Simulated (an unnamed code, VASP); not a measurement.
V in VASP and in the unnamed code

```xyz
1
Lattice="-1.3294 1.3294 1.3294 1.3294 -1.3294 1.3294 1.3294 1.3294 -1.3294" Properties=species:S:1:pos:R:3 pbc="T T T"
V     0.0000    0.0000    0.0000
```

Change from the starting cell: volume scaled by 0.697, to set the pressure.

Alike in both runs: task single point; functional PBE; k mesh 20 × 20 × 20; occupations fermi-dirac, width 0.1 eV; no spin polarisation.

```csv
,VASP,unnamed code
version,VASP 6.6.1,unnamed code
potentials or method,"VASP PAW PBE potentials, release 64 (V_sv)","PAW with the unnamed code's default frozen-core files, scalar-relativistic"
plane-wave cutoff (eV),500,420
valence electrons in the cell,13,13
```

The unnamed code gave:

| Property | Result |
| --- | --- |
| pressure (GPa) | 125.7 |

Problem. What did VASP give for the same quantities?

Solution. Pressure (GPa): 128.0.

Both programs put the cell under a high pressure, so it lies far from rest at this level. The functional is the same, so the differences come from potentials, cutoffs and numerics.

Noted on VASP's run: the cell as given lies far from equilibrium.

How long it took:

|  | VASP | unnamed code |
| --- | --- | --- |
| wall time | not given | 1.6 s |
| run on | 1 core | 1 thread |
| processor | AMD EPYC 7R13 (Zen 3) | Arm Neoverse V2 |
| launch command | `mpirun -np 1 vasp_std > vasp.out` | `dft run input.yaml --threads 1 --pin off --max-ram 3584MiB --backend cpu --events-out ev --progress --plain --runs-dir out` |

Each time is that of a single run on a host shared with other jobs, which can slow it. A time includes anything else that the run computed. The unnamed code was a development build. These times show the scale of the cost.
